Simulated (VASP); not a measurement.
Runs of VASP 6.6.1 on HfC. The structure is that of space group P6_3/mmc (No. 194), or close to it. The cells are those of the table. 

| task | level | cell | cutoff (eV) | gap on the mesh (eV) | pressure (GPa) |
| --- | --- | --- | --- | --- | --- |
| single point | PBE | a = 3.429, b = 3.429, c = 5.424 Å, angles 90.0, 90.0, 120.0°, 4 atoms | 520 | none | (a) |
| relaxation of shape and atoms at fixed volume | PBE | relaxed from a = 3.372, b = 3.372, c = 5.303 Å, angles 90.0, 90.0, 120.0°, 4 atoms | 600 | none | -9.2 |
| single point | r2SCAN | a = 3.330, b = 3.330, c = 5.227 Å, angles 90.0, 90.0, 120.0°, 4 atoms | 520 | none | -3.1 |
| relaxation of shape and atoms at fixed volume | PBE | relaxed from a = 3.352, b = 3.352, c = 5.262 Å, angles 90.0, 90.0, 120.0°, 4 atoms | 600 | none | -5.2 |
| single point | PBE | a = 3.363, b = 3.338, c = 5.227 Å, angles 90.0, 90.0, 120.2°, 4 atoms | 520 | none | -3.0 |

Alike in all rows: potentials or basis VASP PAW PBE potentials, release 64 (Hf_pv, C); no spin polarisation; k mesh 12 × 12 × 8; smearing gaussian 0.05 eV.

**Question.** Estimate the missing entries.

**Answer.** (a) -19.0.

Caveats: spin-orbit coupling is left out, which moves the levels of the heavy elements; the cell stands under tension (at least some runs); the PAW data sets were made with another functional, which shifts forces and pressure a little (at least some runs).

A k mesh can miss the band edges, and the runs leave out spin-orbit coupling on Hf.

A gap of «none» marks levels without a gap at the run's occupations.

Wall-clock times with 4 atoms in the input: PBE cell relaxation (2 runs), 63 to 67 s each; PBE single point (2 runs), 56 s to 2.1 min each; r2SCAN single point, 3.9 min. They ran on one MPI rank of Intel Xeon 6975P-C (Granite Rapids). Launch command: `mpirun -np 1 vasp_std > vasp.out`. The times give a sense of scale, and aren't a controlled comparison. The hosts were shared with other jobs.
